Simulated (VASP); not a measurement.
Wanted: the native input for a VASP 6.6.1 run.

```
Task                   : single point
Functional             : PBEsol
Potentials or basis    : VASP PAW PBE potentials, release 64 (S, Zn)
Cutoff                 : 500 eV
k mesh                 : 12 × 12 × 12
Occupations            : gaussian, width 0.05 eV
Spin                   : no spin polarisation
Dipole correction      : no
Further INCAR settings : ALGO = Normal; EDIFF = 1e-06; NBANDS = 16
```

The structure of ZnS lies in POSCAR:

```
ZnS
1.0
    0.0000000000      2.4748229429      2.4748229429
    2.4748229429      0.0000000000      2.4748229429
    2.4748229429      2.4748229429      0.0000000000
S Zn
1 1
Direct
    0.0000000000      0.0000000000      0.0000000000
    0.5000000000      0.5000000000      0.5000000000
```

The input as run:

INCAR

```
SYSTEM = ZnS
PREC = Accurate ; ENCUT = 500
EDIFF = 1E-6 ; ISMEAR = 0
SIGMA = 0.05 ; LREAL = .FALSE.
LASPH = .TRUE. ; NELM = 120
ALGO = Normal ; ISIF = 2
LWAVE = .FALSE. ; LCHARG = .FALSE.
GGA = PS ; NBANDS = 16
GGA_COMPAT = .FALSE.
```

KPOINTS

```
regular mesh
0
G
  12 12 12
  0 0 0
```

Potentials or basis: VASP PAW PBE potentials, release 64 (S, Zn).

Run with:

```bash
$ cat potpaw_PBE.64/S/POTCAR potpaw_PBE.64/Zn/POTCAR > POTCAR
$ mpirun -np 1 vasp_std > vasp.out
```

Results of the run:

```yaml
Pressure: 4.8 GPa
Band_gap_on_the_k_mesh: zero (bands 9 and 10 overlap by 0.41 eV)
```

Caveat: the cell stands under pressure; semilocal functionals underestimate gaps, and a narrow one can read as zero; the PAW data sets were made with another functional, which shifts forces and pressure a little.

It took 34 s on 1 thread of Intel(R) Xeon(R) Platinum 8259CL CPU @ 2.50GHz (Skylake/Cascade Lake), with other jobs on the host, peak memory 0.17 GiB.
